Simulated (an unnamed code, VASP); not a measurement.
**Two plane-wave programs on ZnF2**

File INCAR:

```
SYSTEM = ZnF2
  PREC = Accurate
  ENCUT = 600
  EDIFF = 1E-7
  ISMEAR = 0
  SIGMA = 0.02
  LREAL = .False.
  LASPH = .True.
  NELM = 120
  ALGO = Normal
  ISIF = 3
  LWAVE = .False.
  LCHARG = .False.
  GGA = PS
  IBRION = 2
  NSW = 100
  EDIFFG = -0.005
  GGA_COMPAT = .False.
  NELMIN = 4
```

KPOINTS

```
regular mesh
0
Gamma
  6 6 8
  0 0 0
```

File POSCAR:

```
ZnF2
1.0
    4.7029441700      0.0000000000      0.0000000000
    0.0000000000      4.7029441700      0.0000000000
    0.0000000000      0.0000000000      3.1328902100
Zn F
2 4
Direct
    0.5000000000      0.5000000000      0.5000000000
    0.0000000000      0.0000000000      0.0000000000
    0.6968616200      0.6968616200      0.0000000000
    0.8031383800      0.1968616200      0.5000000000
    0.3031383800      0.3031383800      0.0000000000
    0.1968616200      0.8031383800      0.5000000000
```

Input for the unnamed code:

```yaml
crystal:
  lattice:
    - [4.70294417, 0.0, 0.0]
    - [0.0, 4.70294417, 0.0]
    - [0.0, 0.0, 3.13289021]
  atoms:
    - { symbol: Zn, position: [0.5, 0.5, 0.5] }
    - { symbol: Zn, position: [0.0, 0.0, 0.0] }
    - { symbol: F, position: [0.69686162, 0.69686162, 0.0] }
    - { symbol: F, position: [0.80313838, 0.19686162, 0.5] }
    - { symbol: F, position: [0.30313838, 0.30313838, 0.0] }
    - { symbol: F, position: [0.19686162, 0.80313838, 0.5] }
basis:
  ecutwfc: 420
kpoints:
  mp_grid: { grid: [6, 6, 8] }
hamiltonian:
  xc: pbesol
scf:
  occupations: { method: gaussian, width: 0.02 }
output:
  forces: true
  stress: true
  eigenvalues: true
  write_density: true
  write_potential: true
  elf: true
  volumetric_format: npy
relax:
  adjacent_minimum: "off"
  f_tol: 0.005
  max_steps: 80
  cell: { stress_tol: 0.05 }
```

Alike in both runs: task relaxation of cell and atoms; functional PBEsol; k mesh 6 × 6 × 8; occupations gaussian, width 0.02 eV; no spin polarisation.

|  | VASP | unnamed code |
| --- | --- | --- |
| version | VASP 6.6.1 | unnamed code |
| potentials or method | VASP PAW PBE potentials, release 64 (Zn, F) | scalar-relativistic, plane waves, PAW |
| plane-wave cutoff (eV) | 600 | 420 |
| valence electrons in the cell | 52 | 52 |

```tsv
	VASP	unnamed code	unnamed code less VASP
gap on the k mesh at the Fermi level, each at its own relaxed structure (eV)	3.35	3.45	+0.100
relaxed volume (Å³/atom)	11.65	11.60	-0.043
relaxed length of the cell vector where the two differ most in proportion (Å)	3.138	3.129	-0.0098
```

VASP's potentials were made for PBE, not for PBEsol.

Time and hardware:

- unnamed code: 6 s of wall time on 8 threads of an Arm Neoverse V2, started by `dft run input.yaml --threads 8 --pin off --max-ram 14336MiB --backend cpu --events-out ev --progress --plain --runs-dir out`.

Each time is that of a single run on a shared host, so it is rough. The unnamed code's time covers its whole relaxation, of 8 steps. The unnamed code was a development build.
